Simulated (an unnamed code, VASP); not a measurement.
**One calculation of HfZr3S8, two programs**

```xyz
12
Lattice="7.3496 0.0000 0.0000 -3.6748 6.3650 0.0000 0.0000 0.0000 6.4927" Properties=species:S:1:pos:R:3 pbc="T T T"
Zr   -1.8374    3.1825    0.0000
Zr    1.8374    3.1825    0.0000
Zr    3.6748    0.0000    0.0000
Hf    0.0000    0.0000    0.0000
S     0.0000    4.2433    5.0395
S     1.8253    1.0538    5.0430
S     3.6748    4.2573    5.0430
S     5.5243    1.0538    5.0430
S    -1.8495    5.3111    1.4497
S     0.0000    2.1077    1.4497
S     1.8495    5.3111    1.4497
S     3.6748    2.1217    1.4531
```

Alike in both runs: functional PBE; k mesh 3 × 3 × 4; occupations gaussian, width 0.1 eV; no spin polarisation.

The unnamed code relaxed the structure, and its values are those at the end. VASP's run is a single point on that final structure, the one shown.

|  | VASP | unnamed code |
| --- | --- | --- |
| version | VASP 6.6.1 | unnamed code |
| potentials or method | VASP PAW PBE potentials, release 64 (Zr_sv, Hf_pv, S) | scalar-relativistic, plane waves, PAW |
| plane-wave cutoff (eV) | 500 | 420 |
| valence electrons in the cell | 94 | 110 |

The unnamed code gave:

```
gap on the k mesh at the Fermi level (eV) : 1.08
least direct gap on the mesh (eV)         : 1.12
pressure (GPa)                            : 0.1
rms of the force components (eV/Å)        : 0.016
```

**Question.** What did VASP give for the same quantities?

**Answer.** gap on the k mesh at the Fermi level (eV): 1.08; least direct gap on the mesh (eV): 1.12; pressure (GPa): -0.1; rms of the force components (eV/Å): 0.027.

VASP's potentials hold 94 valence electrons a cell and the unnamed code's 110, so a difference there can come from the potentials and not from the codes.

Spin-orbit coupling is off throughout.

Cost of the runs:

|  | unnamed code | VASP |
| --- | --- | --- |
| wall time | 86 s | not given |
| run on | 1 thread | 1 core |
| processor | Intel Xeon Platinum 8259CL (Skylake/Cascade Lake) | Intel Xeon 8259CL |
| launch command | `dft run input.yaml --threads 1 --pin off --max-ram 2560MiB --backend cpu --events-out ev --progress --plain --runs-dir out` | `mpirun -np 1 vasp_std > vasp.out` |

Each time is that of a single run on a shared host, so it is rough. The unnamed code's time covers its whole relaxation, of 6 steps. The unnamed code was a development build. These times show the scale of the cost.
